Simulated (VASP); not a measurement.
# InAs: single point with PBE+D3(BJ)

The system is InAs, a slab with vacuum.

```
In As
1.0
     4.33536    0.00000    0.00000
    -2.16768    3.75453    0.00000
     0.00000    0.00000   18.83906
In As
2 2
Direct
  0.33333 0.66667 0.27440
  0.88889 0.11111 0.49254
  0.66667 0.33333 0.23887
  0.22222 0.77778 0.45700
```

This cell differs from its parent crystal: layers slid over each other.

```json
{
 "Program": "VASP 6.6.1",
 "Task": "single point",
 "Functional": "PBE",
 "Dispersion": "D3(BJ)",
 "Potentials or basis": "VASP PAW PBE potentials, release 64 (In_d, As)",
 "Cutoff": "400 eV",
 "k mesh": "6 × 6 × 1",
 "Occupations": "gaussian, width 0.05 eV",
 "Spin": "no spin polarisation"
}
```

The largest force is 0.340 eV/Å. The band gap on the k mesh is 0.08 eV. The dispersion energy per atom is -0.192 eV.

Forces in eV/Å, atoms in the order of the input:
```
In  -0.035  0.020  0.338
In  -0.049  0.029 -0.033
As  -0.044  0.025 -0.050
As   0.128 -0.074 -0.254
```

Levels at points of the mesh, in eV from the valence-band top:
| k point | band 16 | band 17 | band 18 | band 19 | band 20 | band 21 |
| --- | --- | --- | --- | --- | --- | --- |
| (0.00, 0.00, 0.00) | -0.99 | -0.01 | 0.00 | 0.08 | 0.85 | 2.20 |
| (0.50, 0.00, 0.00) | -1.65 | -1.23 | -0.59 | 0.73 | 1.68 | 2.05 |
| (0.50, 0.50, 0.00) | -1.80 | -1.24 | -0.33 | 0.76 | 1.64 | 1.95 |

Run time: 4.3 min on 1 thread of Intel Xeon 8481C, with other jobs on the host, peak memory 0.34 GiB.

Caveat: the cell differs from its parent crystal (layers slid over each other); semilocal functionals underestimate gaps, and a narrow one can read as zero; spin-orbit coupling is left out, which moves the levels of the heavy elements.
